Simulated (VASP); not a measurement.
Set up this calculation in VASP 6.6.1, as the native input.

```
Task                   : single point
Functional             : PBE
Potentials or basis    : VASP PAW PBE potentials, release 64 (Si, B)
Cutoff                 : 500 eV
k mesh                 : 4 × 4 × 4
Occupations            : gaussian, width 0.2 eV
Spin                   : no spin polarisation
Dipole correction      : no
Further INCAR settings : ALGO = Normal; EDIFF = 1e-06; NBANDS = 22
```

The structure of Si6B lies in POSCAR:

```
Si6B
1.0
    5.7980948067      0.0000000000      0.0000000000
    0.0000000000      5.7980948067      0.0000000000
    0.0000000000      0.0000000000      5.7980948067
Si B
6 1
Direct
    0.0000000000      0.0000000000      0.2997710816
    0.0000000000      0.0000000000      0.7002289184
    0.2997710816      0.0000000000      0.0000000000
    0.7002289184      0.0000000000      0.0000000000
    0.0000000000      0.2997710816      0.0000000000
    0.0000000000      0.7002289184      0.0000000000
    0.5000000000      0.5000000000      0.5000000000
```

The cell was generated, and may not be a known phase.

These files were run (other wordings do the same):

INCAR

```
SYSTEM = Si6B
  PREC = Accurate
  ENCUT = 500
  EDIFF = 1E-6
  ISMEAR = 0
  SIGMA = 0.2
  LREAL = .False.
  LASPH = .True.
  NELM = 120
  ALGO = Normal
  ISIF = 2
  LWAVE = .False.
  LCHARG = .False.
  GGA = PE
  NBANDS = 22
  GGA_COMPAT = .False.
```

KPOINTS

```
regular mesh
0
Gamma
  4 4 4
  0 0 0
```

Potentials or basis: VASP PAW PBE potentials, release 64 (Si, B).

Run with:

```console
$ cat potpaw_PBE.64/Si/POTCAR potpaw_PBE.64/B/POTCAR > POTCAR
$ mpirun -np 1 vasp_std > vasp.out
```

Results of the run:

```yaml
Pressure: 0.0 GPa
Largest_force: 0.014 eV/Å
Band_gap_on_the_k_mesh: zero (an odd number of electrons rules out a gap without spin polarisation)
```

Caveat: an odd number of electrons without spin polarisation forces a metal; a magnetic or distorted state may lie lower.

Wall time 33 s on 1 thread of Intel Xeon 8481C (shared host), peak memory 0.26 GiB.
